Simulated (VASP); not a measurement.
# SmH3 (Pm-3m) in VASP: single point with PBE

Aim: the single point of SmH3 with PBE.

All numbers are computed with VASP 6.6.1; they aren't measurements. Logs are shortened: lines on timing, memory, paths and dates and some standing lists are left out, and cuts for length are marked.

### Step 1. The cell of the first run

The structure is cubic, space group Pm-3m (No. 221). The conventional cell has a = 3.755 Å, b = 3.755 Å, c = 3.755 Å, α = 90.00°, β = 90.00°, γ = 90.00°. Sm (site symmetry m-3m) has 12 H at 2.66 Å within 3.5 Å. H (site symmetry 4/mmm) has 4 Sm at 2.66 Å and 8 H at 2.66 Å within 3.5 Å.

### Step 2. Single point, PBE

INCAR

```
PREC = Accurate
ENCUT = 600
EDIFF = 1E-6
ISMEAR = 0
SIGMA = 0.1
LREAL = False
LASPH = True
NELM = 200
ALGO = Normal
ISIF = 2
LWAVE = False
LCHARG = False
GGA = PE
NBANDS = 18
GGA_COMPAT = False
LMAXMIX = 6
```

KPOINTS

```
regular mesh
0
Gamma
  4 4 4
```

POSCAR

```
SmH3
1.0
    3.7547954100      0.0000000000      0.0000000000
    0.0000000000      3.7547954100      0.0000000000
    0.0000000000      0.0000000000      3.7547954100
Sm H
1 3
Direct
    0.0000000000      0.0000000000      0.0000000000
    0.0000000000      0.5000000000      0.5000000000
    0.5000000000      0.0000000000      0.5000000000
    0.5000000000      0.5000000000      0.0000000000
```

Potentials or basis: VASP PAW PBE potentials, release 64 (Sm, H).

Run with:

```bash
$ cat potpaw_PBE.64/Sm/POTCAR potpaw_PBE.64/H/POTCAR > POTCAR
$ mpirun -np 1 vasp_std > vasp.out
```

OUTCAR:

```text
PREC = Accurate
   ENCUT = 600
   EDIFF = 1E-6
   ISMEAR = 0
   LREAL = False
   LASPH = True
   NELM = 200
   ISIF = 2
   GGA = PE

 ion  position               nearest neighbor table
   1  0.000  0.000  0.000-
   2  0.000  0.500  0.500-
   3  0.500  0.000  0.500-
   4  0.500  0.500  0.000-

  LATTYP: Found a simple cubic cell.
 ALAT       =     3.7547954100

  Lattice vectors:

 A1 = (   3.7547954100,   0.0000000000,   0.0000000000)
 A2 = (   0.0000000000,   3.7547954100,   0.0000000000)
 A3 = (   0.0000000000,   0.0000000000,   3.7547954100)

Analysis of symmetry for initial positions (statically):
=====================================================================
 Subroutine PRICEL returns:
 Original cell was already a primitive cell.

 Routine SETGRP: Setting up the symmetry group for a
 simple cubic supercell.

 Subroutine GETGRP returns: Found 48 space group operations
 (whereof 48 operations were pure point group operations)
 out of a pool of 48 trial point group operations.

The static configuration has the point symmetry O_h .

Analysis of symmetry for dynamics (positions and initial velocities):
=====================================================================
 Subroutine PRICEL returns:
 Original cell was already a primitive cell.

 Routine SETGRP: Setting up the symmetry group for a
 simple cubic supercell.

 Subroutine GETGRP returns: Found 48 space group operations
 (whereof 48 operations were pure point group operations)
 out of a pool of 48 trial point group operations.

The dynamic configuration has the point symmetry O_h .

 Subroutine INISYM returns: Found 48 space group operations
 (whereof 48 operations are pure point group operations),
 and found     1 'primitive' translations

----------------------------------------------------------------------------------------

                                     Primitive cell

  volume of cell :      52.9369

  direct lattice vectors                    reciprocal lattice vectors
     3.754795410  0.000000000  0.000000000     0.266326095  0.000000000  0.000000000
     0.000000000  3.754795410  0.000000000     0.000000000  0.266326095  0.000000000
     0.000000000  0.000000000  3.754795410     0.000000000  0.000000000  0.266326095

  length of vectors
     3.754795410  3.754795410  3.754795410     0.266326095  0.266326095  0.266326095
[... 62 lines left out ...]
   ISTART =      0    job   : 0-new  1-cont  2-samecut
   ICHARG =      2    charge: 1-file 2-atom 10-const
   ISPIN  =      1    spin polarized calculation?
   LNONCOLLINEAR =      F non collinear calculations
   LSORBIT =      F    spin-orbit coupling
   LASPH  =      T    aspherical Exc in radial PAW
   ENCUT  =  600.0 eV  44.10 Ry    6.64 a.u.   7.50  7.50  7.50*2*pi/ulx,y,z
   NELM   =    200;   NELMIN=  2; NELMDL= -5     # of ELM steps
   EDIFF  = 0.1E-05   stopping-criterion for ELM
   LREAL  =      F    real-space projection
[... 7 lines left out ...]
   TEBEG  =    0.0;   TEEND  =   0.0 temperature during run
   PSTRESS=    0.0 pullay stress
   NELECT =      19.0000    total number of electrons
   NUPDOWN=      -1.0000    fix difference up-down
   EMIN   =  10.00;   EMAX   =-10.00  energy-range for DOS
   EFERMI =   0.00;   METHOD = LEGACY
   ISMEAR =     0;   SIGMA  =   0.10  broadening in eV -4-tet -1-fermi 0-gaus
   EFERMI_NEDOS =   21; number of points for ismear=-14 and -15
   IALGO  =     38    algorithm
   IMIX   =      4    mixing-type and parameters
     AMIX     =   0.40;   BMIX     =  1.00
     AMIX_MAG =   1.60;   BMIX_MAG =  1.00
  volume/ion in A,a.u.               =      13.23        89.31
  Fermi-wavevector in a.u.,A,eV,Ry     =   1.163429  2.198561 18.416386  1.353566
  Thomas-Fermi vector in A             =   2.299978
   LORBIT       =      0    0 simple, 1 ext, 2 COOP (PROOUT), +10 PAW based schemes
   GGA     = PE    functional components
   LHFCALC =     F    Hartree Fock is set to
   AEXX    =    0.0000 exact exchange contribution
   IVDW    =     0    specifies the selected vdW correction
   LEPSILON=     F    determine dielectric tensor
   LRPA    =     F    only Hartree local field effects (RPA)
 non-spin polarized calculation
 Gauss-broadening in eV      SIGMA  =   0.10
  energy-cutoff  :      600.00
  volume of cell :       52.94
 maximum number of plane-waves:      1791
 NGX is ok and might be reduce to    30
   NGX = 15   NGY = 15   NGZ = 15

 number of electron      18.9999994 magnetization

 Free energy of the ion-electron system (eV)
  ---------------------------------------------------
  ext. energy  EPLUGINS =         0.00000000
  ---------------------------------------------------
  free energy    TOTEN  =       -15.15152876 eV

  energy without entropy =      -14.96719762  energy(sigma->0) =      -15.05936319

 E-fermi :   0.2725     XC(G=0):  -9.1729

 val. band max:        0.2701583724   @ k =   0.5000   0.2500   0.2500
 cond. band min:       0.2778101378   @ k =   0.0000   0.0000   0.0000
 fundamental gap:      0.0076517654
 Fermi energy:         0.2725090738

 k-point     1 :       0.0000    0.0000    0.0000
  band No.  band energies     occupation
      1     -39.0695      2.00000
      2     -18.4728      2.00000
      3     -18.4728      2.00000
      4     -18.4728      2.00000
      5      -5.2277      2.00000
      6      -0.7573      2.00000
[... 187 lines left out ...]
      5      -2.0679      2.00000
      6      -2.0679      2.00000
[... 10 lines left out ...]
     17       6.9072      0.00000
     18       6.9072      0.00000

------------------------ aborting loop because EDIFF is reached ----------------------------------------

  FORCE on cell =-STRESS in cart. coord.  units (eV):
  Direction    XX          YY          ZZ          XY          YZ          ZX
  --------------------------------------------------------------------------------------
  -------------------------------------------------------------------------------------
  Total       -4.4752520     -4.4752520     -4.4752520      0.0000000     -0.0000000      0.0000000
  in kB     -135.4469551   -135.4469551   -135.4469551      0.0000000     -0.0000000      0.0000000
  external PRESSURE =    -135.4469551 kB  Pullay stress =       0.0000000 kB

 VOLUME and BASIS-vectors are now :
 -----------------------------------------------------------------------------
  energy-cutoff  :      600.00
  volume of cell :       52.94
      direct lattice vectors                 reciprocal lattice vectors
     3.754795410  0.000000000  0.000000000     0.266326095  0.000000000  0.000000000
     0.000000000  3.754795410  0.000000000     0.000000000  0.266326095  0.000000000
     0.000000000  0.000000000  3.754795410     0.000000000  0.000000000  0.266326095

 POSITION                                       TOTAL-FORCE (eV/Angst)
 -----------------------------------------------------------------------------------
      0.00000      0.00000      0.00000         0.000000      0.000000      0.000000
      0.00000      1.87740      1.87740         0.000000      0.000000      0.000000
      1.87740      0.00000      1.87740         0.000000      0.000000      0.000000
      1.87740      1.87740      0.00000         0.000000      0.000000      0.000000
 -----------------------------------------------------------------------------------
    total drift:                                0.000000      0.000000     -0.000000

  FREE ENERGIE OF THE ION-ELECTRON SYSTEM (eV)
  ---------------------------------------------------
  free  energy   TOTEN  =       -15.1515287593 eV

  energy  without entropy=      -14.9671976249  energy(sigma->0) =      -15.05936319
```

OSZICAR:

```text
N       E                     dE             d eps       ncg     rms          rms(c)
DAV:   1     0.120684349739E+03    0.12068E+03   -0.73395E+03   392   0.410E+03
DAV:   2     0.288077308337E+01   -0.11780E+03   -0.10337E+03   498   0.253E+02
DAV:   3    -0.154060390600E+02   -0.18287E+02   -0.17888E+02   536   0.125E+02
[... 27 lines left out ...]
DAV:  31    -0.151517488420E+02    0.42700E-04   -0.14533E-05   650   0.331E-02    0.582E-01
DAV:  32    -0.151515613084E+02    0.18753E-03   -0.11391E-04   510   0.281E-01    0.428E-01
DAV:  33    -0.151515341086E+02    0.27200E-04   -0.74217E-05   668   0.873E-02    0.280E-01
DAV:  34    -0.151515294986E+02    0.46100E-05   -0.21455E-05   594   0.383E-02    0.146E-01
DAV:  35    -0.151515287593E+02    0.73930E-06   -0.23401E-06   504   0.210E-02
   1 F= -.15151529E+02 E0= -.15059363E+02  d E =-.184331E+00
```

Run time: 93 s. Hardware: 1 thread of Intel Xeon 8259CL, shared host; peak memory 0.18 GiB.

Results:

```
Free energy : -15.1515 eV
Pressure    : -13.5 GPa
```

Levels at points of the mesh, in eV from the Fermi level:
```csv
k point,band 8,band 9,band 10,band 11,band 12,band 13
"(0.00, 0.00, 0.00)",-0.02,0.01,0.01,0.01,0.17,0.17
"(0.50, 0.00, 0.00)",-0.07,-0.04,0.04,0.04,0.23,0.23
"(0.50, 0.50, 0.00)",-0.07,-0.04,-0.04,0.09,0.28,0.44
"(0.50, 0.50, 0.50)",-0.15,-0.03,-0.03,-0.03,0.26,0.26
```

Caveat: the k points lie up to 0.42 Å⁻¹ apart; spin-orbit coupling is left out, which moves the levels of the heavy elements; without U or exact exchange the f levels are misplaced, which can close gaps and shift moments and volumes.
